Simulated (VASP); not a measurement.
Set up this calculation in VASP 6.6.1, as the native input.

```yaml
Task: relaxation of cell and atoms
Functional: PBE
Potentials_or_basis: VASP PAW PBE potentials, release 64 (Be, Zn, Se)
Cutoff: 600 eV
k_mesh: 4 × 4 × 4
Occupations: gaussian, width 0.1 eV
Spin: no spin polarisation
Dipole_correction: no
Further_INCAR_settings: ALGO = Normal; EDIFF = 1e-06; IBRION = 2; EDIFFG = -0.025; NSW = 80; ISIF = 3
```

The structure of Be3Zn2Se5 lies in POSCAR:

```
Be3Zn2Se5
1.0
   -3.8440051037      0.0306216403      0.0222728184
   -0.0315318023      0.0369751613      5.1854842599
    1.8606152852      9.8349750094     -2.5380731031
Be Zn Se
3 2 5
Direct
    0.6076134728      0.6063994017      0.1906187910
    0.0004515506      0.9862982750      0.0055610763
    0.4063021252      0.3988271389      0.8167302407
    0.8052737781      0.7924182332      0.6033806076
    0.1793668715      0.2079910863      0.3922746217
    0.6953496115      0.4723267738      0.3895702916
    0.9059737203      0.6414152944      0.8158705388
    0.1055112960      0.8358686983      0.1851316464
    0.3151351000      0.0779728379      0.6093674577
    0.4790224741      0.2304832605     -0.0085052718
```

One way to write it, as run:

INCAR

```
SYSTEM = Be3Zn2Se5
ALGO = Normal ; EDIFF = 1E-6
EDIFFG = -0.025 ; ENCUT = 600
GGA = PE ; IBRION = 2
ISIF = 3 ; ISMEAR = 0
LASPH = .True. ; LCHARG = .False.
LREAL = .False. ; LWAVE = .False.
NELM = 100 ; NSW = 80
PREC = Accurate ; SIGMA = 0.1
```

KPOINTS

```
k-points
0
Gamma
  4 4 4
  0 0 0
```

Potentials or basis: VASP PAW PBE potentials, release 64 (Be, Zn, Se).

The run is started by

```console
$ cat potpaw_PBE.64/Be/POTCAR potpaw_PBE.64/Zn/POTCAR potpaw_PBE.64/Se/POTCAR > POTCAR
$ mpirun -np 1 vasp_std > vasp.out
```

Results of the run:

```
Relaxed volume                        : 19.73 Å³/atom
Relaxed cell                          : a = 3.823 Å, b = 5.375 Å, c = 10.150 Å, α = 105.35°, β = 100.82°, γ = 90.02°
Space group after relaxing (to 0.1 Å) : Imm2 (No. 44)
Energy gained by relaxing             : 37.0 meV/atom
Ionic steps                           : 15
Pressure after relaxing               : 0.0 GPa
Largest force after relaxing          : 0.022 eV/Å
Band gap on the k mesh                : 2.37 eV
```

It took 26 min on 1 thread of AMD EPYC 9R45 96-Core Processor (Zen 5), on a shared host, peak memory 0.51 GiB.
